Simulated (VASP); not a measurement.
# YbFe3 (Pm-3m) in VASP: further runs

YbFe3 is run at these levels: PBE; tasks: single point.

Program: VASP 6.6.1. These are calculated values, not measurements. Logs are shortened: lines on timing, memory, paths and dates and some standing lists are left out, and cuts for length are marked.

## Step 1: The cell of the first run

It takes space group Pm-3m (No. 221, cubic). The conventional cell has a = 3.967 Å, b = 3.967 Å, c = 3.967 Å, α = 90.00°, β = 90.00°, γ = 90.00°. Within 3.7 Å of Yb (site symmetry m-3m) lie 12 Fe at 2.80 Å. Within 3.7 Å of Fe (site symmetry 4/mmm) lie 4 Yb at 2.80 Å and 8 Fe at 2.80 Å.

## Step 2: Single point, PBE, collinear spin, ferromagnetic start (15.60 Å³/atom)

File INCAR:

```
SYSTEM = YbFe3
PREC     = Accurate       ! precision mode
ENCUT    = 520            ! plane-wave cutoff, eV
EDIFF    = 1E-6           ! SCF threshold, eV
ISMEAR   = 0              ! smearing method
SIGMA    = 0.05           ! smearing width, eV
LREAL    = .FALSE.        ! projectors in reciprocal space
LASPH    = .TRUE.         ! aspherical terms in the spheres
NELM     = 150            ! most SCF steps
ALGO     = Normal         ! electronic algorithm
ISIF     = 2              ! what is computed and relaxed
LWAVE    = .FALSE.        ! write WAVECAR
LCHARG   = .FALSE.        ! write CHGCAR
ISPIN    = 2              ! spin polarisation
MAGMOM   = 0 2.73 2.73 2.73 ! initial moments
LORBIT   = 11             ! projections on sites
LMAXMIX  = 6              ! l up to which the mixer works
GGA      = PE             ! functional
NBANDS   = 36             ! bands
```

File KPOINTS:

```
regular mesh
0
G
  8 8 8
  0 0 0
```

File POSCAR:

```
YbFe3
1.0
    3.9667262329      0.0000000000      0.0000000000
    0.0000000000      3.9667262329      0.0000000000
    0.0000000000      0.0000000000      3.9667262329
Yb Fe
1 3
Direct
    0.0000000000      0.0000000000      0.0000000000
    0.0000000000      0.5000000000      0.5000000000
    0.5000000000      0.5000000000      0.0000000000
    0.5000000000      0.0000000000      0.5000000000
```

Potentials or basis: VASP PAW PBE potentials, release 64 (Yb, Fe).

Command:

```console
cat potpaw_PBE.64/Yb/POTCAR potpaw_PBE.64/Fe/POTCAR > POTCAR
mpirun -np 1 vasp_std > vasp.out
```

OUTCAR:

```text
SYSTEM = YbFe3
   PREC = Accurate
   ENCUT = 520
   EDIFF = 1E-6
   ISMEAR = 0
   LREAL = .FALSE.
   LASPH = .TRUE.
   NELM = 150
   ISIF = 2
   ISPIN = 2
   LORBIT = 11
   GGA = PE

 ion  position               nearest neighbor table
   1  0.000  0.000  0.000-   2 2.80   3 2.80   4 2.80   2 2.80   4 2.80   2 2.80   3 2.80   2 2.80
                             3 2.80   4 2.80   4 2.80   3 2.80
   2  0.000  0.500  0.500-   1 2.80   3 2.80   4 2.80   1 2.80   3 2.80   1 2.80   4 2.80   1 2.80
                             3 2.80   4 2.80   3 2.80   4 2.80
   3  0.500  0.500  0.000-   1 2.80   2 2.80   4 2.80   2 2.80   4 2.80   1 2.80   4 2.80   4 2.80
                             1 2.80   2 2.80   2 2.80   1 2.80
   4  0.500  0.000  0.500-   1 2.80   2 2.80   3 2.80   1 2.80   3 2.80   2 2.80   3 2.80   3 2.80
                             1 2.80   2 2.80   1 2.80   2 2.80

  LATTYP: Found a simple cubic cell.
 ALAT       =     3.9667262329

  Lattice vectors:

 A1 = (   3.9667262329,   0.0000000000,   0.0000000000)
 A2 = (   0.0000000000,   3.9667262329,   0.0000000000)
 A3 = (   0.0000000000,   0.0000000000,   3.9667262329)

Analysis of symmetry for initial positions (statically):
=====================================================================
 Subroutine PRICEL returns:
 Original cell was already a primitive cell.

 Routine SETGRP: Setting up the symmetry group for a
 simple cubic supercell.

 Subroutine GETGRP returns: Found 48 space group operations
 (whereof 48 operations were pure point group operations)
 out of a pool of 48 trial point group operations.

The static configuration has the point symmetry O_h .

Analysis of symmetry for dynamics (positions and initial velocities):
=====================================================================
 Subroutine PRICEL returns:
 Original cell was already a primitive cell.

 Routine SETGRP: Setting up the symmetry group for a
 simple cubic supercell.

 Subroutine GETGRP returns: Found 48 space group operations
 (whereof 48 operations were pure point group operations)
 out of a pool of 48 trial point group operations.

The dynamic configuration has the point symmetry O_h .

Analysis of structural, dynamic, and magnetic symmetry:
=====================================================================
 Subroutine PRICEL returns:
 Original cell was already a primitive cell.

 Routine SETGRP: Setting up the symmetry group for a
 simple cubic supercell.

 Subroutine GETGRP returns: Found 48 space group operations
 (whereof 48 operations were pure point group operations)
 out of a pool of 48 trial point group operations.

The overall configuration has the point symmetry O_h .

 Subroutine INISYM returns: Found 48 space group operations
 (whereof 48 operations are pure point group operations),
 and found     1 'primitive' translations

----------------------------------------------------------------------------------------

                                     Primitive cell

  volume of cell :      62.4161

  direct lattice vectors                    reciprocal lattice vectors
     3.966726233  0.000000000  0.000000000     0.252097055  0.000000000  0.000000000
     0.000000000  3.966726233  0.000000000     0.000000000  0.252097055  0.000000000
     0.000000000  0.000000000  3.966726233     0.000000000  0.000000000  0.252097055

  length of vectors
     3.966726233  3.966726233  3.966726233     0.252097055  0.252097055  0.252097055

  position of ions in fractional coordinates (direct lattice)
     0.000000000  0.000000000  0.000000000
     0.000000000  0.500000000  0.500000000
     0.500000000  0.500000000  0.000000000
     0.500000000  0.000000000  0.500000000

  ion indices of the primitive-cell ions
   primitive index   ion index
                 1           1
                 2           2
                 3           3
                 4           4

----------------------------------------------------------------------------------------

 KPOINTS: regular mesh

Automatic generation of k-mesh.
 Grid dimensions read from file:
 generate k-points for:    8    8    8

 Generating k-lattice:

  Cartesian coordinates                     Fractional coordinates (reciprocal lattice)
     0.031512132  0.000000000  0.000000000     0.125000000  0.000000000  0.000000000
     0.000000000  0.031512132  0.000000000     0.000000000  0.125000000  0.000000000
     0.000000000  0.000000000  0.031512132     0.000000000  0.000000000  0.125000000

  Length of vectors
     0.031512132  0.031512132  0.031512132

  Shift w.r.t. Gamma in fractional coordinates (k-lattice)
     0.000000000  0.000000000  0.000000000

 Subroutine IBZKPT returns following result:
 ===========================================

 Found     35 irreducible k-points:

 Following reciprocal coordinates:
            Coordinates               Weight
  0.000000  0.000000  0.000000      1.000000
  0.125000  0.000000  0.000000      6.000000
[... 70 lines left out ...]
  ---------------------------------------------------
  free energy    TOTEN  =       -26.73544887 eV

  energy without entropy =      -26.72852897  energy(sigma->0) =      -26.73198892

 E-fermi :   3.9853     XC(G=0): -12.0721

 val. band max:        3.9842623228   @ k =   0.5000   0.5000   0.5000
 cond. band min:       3.9859547665   @ k =   0.3750   0.1250   0.0000
 fundamental gap:      0.0016924437
 Fermi energy:         3.9852910131

 spin component 1

 k-point     1 :       0.0000    0.0000    0.0000
  band No.  band energies     occupation
      1     -47.1560      1.00000
      2     -19.3442      1.00000
      3     -19.3442      1.00000
      4     -19.3442      1.00000
      5      -3.1288      1.00000
      6      -0.0856      1.00000
[... 28 lines left out ...]
     35      10.5412      0.00000
     36      12.7838      0.00000

 k-point     2 :       0.1250    0.0000    0.0000
  band No.  band energies     occupation
      1     -47.1555      1.00000
      2     -19.3640      1.00000
      3     -19.3446      1.00000
      4     -19.3446      1.00000
      5      -2.9352      1.00000
      6      -0.0189      1.00000
[... 28 lines left out ...]
     35      10.5147      0.00000
     36      13.2103      0.00000
[... 817 lines left out ...]
     35      10.7051      0.00000
     36      13.6131      0.00000

 k-point    24 :       0.5000    0.3750    0.1250
  band No.  band energies     occupation
      1     -47.1510      1.00000
      2     -19.4531      1.00000
      3     -19.4348      1.00000
      4     -19.3600      1.00000
      5       0.1602      1.00000
      6       0.4055      1.00000
[... 28 lines left out ...]
     35      10.6924      0.00000
     36      13.6117      0.00000

 [... further k-points ...]

 spin component 2

 k-point     1 :       0.0000    0.0000    0.0000
  band No.  band energies     occupation
      1     -47.0352      1.00000
      2     -19.3281      1.00000
      3     -19.3281      1.00000
      4     -19.3281      1.00000
      5      -3.0305      1.00000
      6       1.0976      1.00000
[... 28 lines left out ...]
     35      11.0107      0.00000
     36      13.8142      0.00000

 k-point     2 :       0.1250    0.0000    0.0000
  band No.  band energies     occupation
      1     -47.0347      1.00000
      2     -19.3486      1.00000
      3     -19.3283      1.00000
      4     -19.3283      1.00000
      5      -2.8349      1.00000
      6       1.1712      1.00000
[... 28 lines left out ...]
     35      10.9737      0.00000
     36      14.0395      0.00000
[... 817 lines left out ...]
     35      11.1440      0.00000
     36      14.0260      0.00000

 k-point    24 :       0.5000    0.3750    0.1250
  band No.  band energies     occupation
      1     -47.0299      1.00000
      2     -19.4414      1.00000
      3     -19.4223      1.00000
      4     -19.3433      1.00000
      5       0.5813      1.00000
      6       0.9876      1.00000
[... 28 lines left out ...]
     35      11.0587      0.00000
     36      14.0891      0.00000

 [... further k-points ...]

------------------------ aborting loop because EDIFF is reached ----------------------------------------

  FORCE on cell =-STRESS in cart. coord.  units (eV):
  Direction    XX          YY          ZZ          XY          YZ          ZX
  --------------------------------------------------------------------------------------
  -------------------------------------------------------------------------------------
  Total       -1.5294422     -1.5294422     -1.5294422     -0.0000000     -0.0000000     -0.0000000
  in kB      -39.2596982    -39.2596982    -39.2596982     -0.0000000     -0.0000000     -0.0000000
  external PRESSURE =     -39.2596982 kB  Pullay stress =       0.0000000 kB

 VOLUME and BASIS-vectors are now :
 -----------------------------------------------------------------------------
  energy-cutoff  :      520.00
  volume of cell :       62.42
      direct lattice vectors                 reciprocal lattice vectors
     3.966726233  0.000000000  0.000000000     0.252097055  0.000000000  0.000000000
     0.000000000  3.966726233  0.000000000     0.000000000  0.252097055  0.000000000
     0.000000000  0.000000000  3.966726233     0.000000000  0.000000000  0.252097055

 POSITION                                       TOTAL-FORCE (eV/Angst)
 -----------------------------------------------------------------------------------
      0.00000      0.00000      0.00000         0.000000      0.000000      0.000000
      0.00000      1.98336      1.98336         0.000000      0.000000      0.000000
      1.98336      1.98336      0.00000         0.000000      0.000000      0.000000
      1.98336      0.00000      1.98336         0.000000      0.000000      0.000000
 -----------------------------------------------------------------------------------
    total drift:                                0.000000      0.000000     -0.000000

  FREE ENERGIE OF THE ION-ELECTRON SYSTEM (eV)
  ---------------------------------------------------
  free  energy   TOTEN  =       -26.7354488745 eV

  energy  without entropy=      -26.7285289687  energy(sigma->0) =      -26.73198892

 total charge

# of ion       s       p       d       f       tot
--------------------------------------------------
    1        2.237   6.124   0.662  13.402  22.426
    2        0.441   0.347   6.178   0.000   6.966
    3        0.441   0.347   6.178   0.000   6.966
    4        0.441   0.347   6.178   0.000   6.966
--------------------------------------------------
tot          3.560   7.164  19.196  13.402  43.323

 magnetization (x)

# of ion       s       p       d       f       tot
--------------------------------------------------
    1       -0.016  -0.057  -0.127   0.439   0.239
    2       -0.008  -0.028   2.498   0.000   2.462
    3       -0.008  -0.028   2.498   0.000   2.462
    4       -0.008  -0.028   2.498   0.000   2.462
--------------------------------------------------
tot         -0.039  -0.141   7.367   0.439   7.626
```

Run time: 20 min. Hardware: 1 thread of Intel Xeon 8259CL, shared host; peak memory 0.3 GiB.

Results:

```yaml
Free_energy: -26.7354 eV
Pressure: -3.9 GPa
Net_moment: 7.49 μB per cell
Site_moments: Yb +0.24; Fe +2.46 μB
Valence_electrons_inside_the_program's_atomic_spheres: Yb 22.43; Fe 6.97
```

Levels at points of the mesh, in eV from the Fermi level:
Spin up:
```tsv
k point	band 25	band 26	band 27	band 28	band 29	band 30	band 31	band 32
(0.00, 0.00, 0.00)	-0.72	-0.72	-0.70	2.84	2.84	2.84	2.93	2.93
(0.50, 0.00, 0.00)	-0.66	-0.66	-0.65	-0.64	2.25	2.25	2.58	5.71
(0.50, 0.50, 0.00)	-0.69	-0.69	-0.63	-0.55	0.81	0.81	3.37	3.37
(0.50, 0.50, 0.50)	-0.76	-0.76	0.00	1.28	1.28	1.28	1.68	1.68
```
Spin down:
```
           k point  band 17  band 18  band 19  band 20  band 21  band 22  band 23  band 24  band 25  band 26
(0.00, 0.00, 0.00)    -0.43    -0.42     0.13     0.13     0.13     1.38     1.38     1.57     1.61     1.61
(0.50, 0.00, 0.00)    -0.51    -0.41    -0.24    -0.19    -0.19     0.48     0.74     0.74     0.74     0.86
(0.50, 0.50, 0.00)    -0.43    -0.16    -0.16    -0.06    -0.06    -0.02    -0.02     0.43     0.77     0.83
(0.50, 0.50, 0.50)    -0.23    -0.23     0.21     0.42     0.42     0.42     0.42     0.42     1.27     1.27
```

Caveat: the cell stands under tension; spin-orbit coupling is left out, which moves the levels of the heavy elements.

## Step 3: Single point, PBE, collinear spin, ferromagnetic start (16.05 Å³/atom)

This run uses another cell than the first one, of 16.05 Å³/atom.

File INCAR:

```
ALGO = Normal ; EDIFF = 1E-6
ENCUT = 520 ; GGA = PE
ISIF = 2 ; ISMEAR = 0
ISPIN = 2 ; LASPH = True
LCHARG = False ; LMAXMIX = 6
LORBIT = 11 ; LREAL = False
LWAVE = False ; MAGMOM = 0 2.76 2.76 2.76
NBANDS = 36 ; NELM = 150
PREC = Accurate ; SIGMA = 0.05
```

File KPOINTS:

```
k-points
0
Gamma
  8 8 8
```

File POSCAR:

```
YbFe3
1.0
    4.0045068519      0.0000000000      0.0000000000
    0.0000000000      4.0045068519      0.0000000000
    0.0000000000      0.0000000000      4.0045068519
Yb Fe
1 3
Direct
    0.0000000000      0.0000000000      0.0000000000
    0.0000000000      0.5000000000      0.5000000000
    0.5000000000      0.5000000000      0.0000000000
    0.5000000000      0.0000000000      0.5000000000
```

Potentials or basis: VASP PAW PBE potentials, release 64 (Yb, Fe).

Command:

```console
cat potpaw_PBE.64/Yb/POTCAR potpaw_PBE.64/Fe/POTCAR > POTCAR
mpirun -np 1 vasp_std > vasp.out
```

Wall time 15 min (1 thread of Intel Xeon 8259CL, shared host); peak memory 0.29 GiB.

Results (log left out):

```yaml
Free_energy: -26.6808 eV
Pressure: -5.5 GPa
Net_moment: 7.56 μB per cell
Site_moments: Yb +0.23; Fe +2.49 μB
Valence_electrons_inside_the_program's_atomic_spheres: Yb 22.38; Fe 6.93
```

Levels at points of the mesh, in eV from the Fermi level:
Spin up:
```csv
k point,band 24,band 25,band 26,band 27,band 28,band 29,band 30,band 31,band 32,band 33
"(0.00, 0.00, 0.00)",-0.77,-0.77,-0.77,-0.68,2.75,2.75,2.75,2.82,2.82,6.42
"(0.50, 0.00, 0.00)",-0.65,-0.65,-0.65,-0.64,-0.63,2.22,2.22,2.52,5.61,6.26
"(0.50, 0.50, 0.00)",-0.69,-0.67,-0.67,-0.61,-0.55,0.69,0.69,3.31,3.31,6.18
"(0.50, 0.50, 0.50)",-0.73,-0.73,-0.73,0.00,1.20,1.20,1.20,1.56,1.56,1.56
```
Spin down:
| k point | band 17 | band 18 | band 19 | band 20 | band 21 | band 22 | band 23 | band 24 | band 25 | band 26 |
| --- | --- | --- | --- | --- | --- | --- | --- | --- | --- | --- |
| (0.00, 0.00, 0.00) | -0.41 | -0.40 | 0.15 | 0.15 | 0.15 | 1.36 | 1.36 | 1.54 | 1.56 | 1.56 |
| (0.50, 0.00, 0.00) | -0.49 | -0.39 | -0.22 | -0.18 | -0.18 | 0.48 | 0.72 | 0.72 | 0.75 | 0.85 |
| (0.50, 0.50, 0.00) | -0.41 | -0.15 | -0.15 | -0.05 | -0.05 | 0.02 | 0.02 | 0.44 | 0.75 | 0.83 |
| (0.50, 0.50, 0.50) | -0.20 | -0.20 | 0.21 | 0.43 | 0.43 | 0.44 | 0.44 | 0.44 | 1.17 | 1.17 |

Caveat: the cell stands under tension; spin-orbit coupling is left out, which moves the levels of the heavy elements. The state reached can hang on the start; a lower one may exist.

## Step 4: Single point, PBE, collinear spin, ferromagnetic start (16.50 Å³/atom)

This run uses another cell than the first one, of 16.50 Å³/atom.

File INCAR:

```
SYSTEM = YbFe3
PREC = Accurate ; ENCUT = 520
EDIFF = 1E-6 ; ISMEAR = 0
SIGMA = 0.05 ; LREAL = .False.
LASPH = .True. ; NELM = 150
ALGO = Normal ; ISIF = 2
LWAVE = .False. ; LCHARG = .False.
ISPIN = 2 ; MAGMOM = 0 2.79 2.79 2.79
LORBIT = 11 ; LMAXMIX = 6
GGA = PE ; NBANDS = 36
```

File KPOINTS:

```
Automatic mesh
0
Gamma
  8 8 8
  0 0 0
```

File POSCAR:

```
YbFe3
1.0
    4.0415877287      0.0000000000      0.0000000000
    0.0000000000      4.0415877287      0.0000000000
    0.0000000000      0.0000000000      4.0415877287
Yb Fe
1 3
Direct
    0.0000000000      0.0000000000      0.0000000000
    0.0000000000      0.5000000000      0.5000000000
    0.5000000000      0.5000000000      0.0000000000
    0.5000000000      0.0000000000      0.5000000000
```

Command:

```console
cat potpaw_PBE.64/Yb/POTCAR potpaw_PBE.64/Fe/POTCAR > POTCAR
mpirun -np 1 vasp_std > vasp.out
```

Wall time 13 min (1 thread of Intel Xeon 8259CL, shared host); peak memory 0.3 GiB.

It converged, with:

- Free energy: -26.6029 eV
- Pressure: -7.8 GPa
- Net moment: 7.64 μB per cell
- Site moments: Yb +0.23; Fe +2.53 μB
- Valence electrons inside the program's atomic spheres: Yb 22.34; Fe 6.90

Levels at points of the mesh, in eV from the Fermi level:
Spin up:
```
           k point  band 25  band 26  band 27  band 28  band 29  band 30  band 31  band 32
(0.00, 0.00, 0.00)    -0.75    -0.75    -0.66     2.66     2.66     2.66     2.72     2.72
(0.50, 0.00, 0.00)    -0.64    -0.64    -0.63    -0.62     2.18     2.18     2.47     5.52
(0.50, 0.50, 0.00)    -0.66    -0.66    -0.61    -0.55     0.57     0.57     3.25     3.25
(0.50, 0.50, 0.50)    -0.71    -0.71     0.00     1.12     1.12     1.12     1.45     1.45
```
Spin down:
```
           k point  band 17  band 18  band 19  band 20  band 21  band 22  band 23  band 24  band 25  band 26
(0.00, 0.00, 0.00)    -0.40    -0.38     0.17     0.17     0.17     1.34     1.34     1.51     1.52     1.52
(0.50, 0.00, 0.00)    -0.47    -0.37    -0.21    -0.17    -0.17     0.48     0.71     0.71     0.76     0.84
(0.50, 0.50, 0.00)    -0.39    -0.14    -0.14    -0.04    -0.04     0.05     0.06     0.45     0.74     0.83
(0.50, 0.50, 0.50)    -0.17    -0.17     0.21     0.44     0.44     0.45     0.46     0.46     1.08     1.08
```

Caveat: the cell stands under tension; spin-orbit coupling is left out, which moves the levels of the heavy elements.

## Step 5: The runs side by side

| cell | gap on the mesh (eV) | pressure (GPa) | moment (μB) |
| --- | --- | --- | --- |
| a = 3.967 Å, 4 atoms | none | -3.9 | 7.49 |
| a = 4.005 Å, 4 atoms | none | -5.5 | 7.56 |
| a = 4.042 Å, 4 atoms | none | -7.8 | 7.64 |

Alike in all rows: task single point; level PBE; potentials or basis VASP PAW PBE potentials, release 64 (Yb, Fe); spin collinear, ferromagnetic start; k mesh 8 × 8 × 8; cutoff (eV) 520; smearing gaussian 0.05 eV.

Caveats: the cell stands under tension; spin-orbit coupling is left out, which moves the levels of the heavy elements.

Total energies depend on the potentials used, so only differences within one code and one set of settings carry meaning.
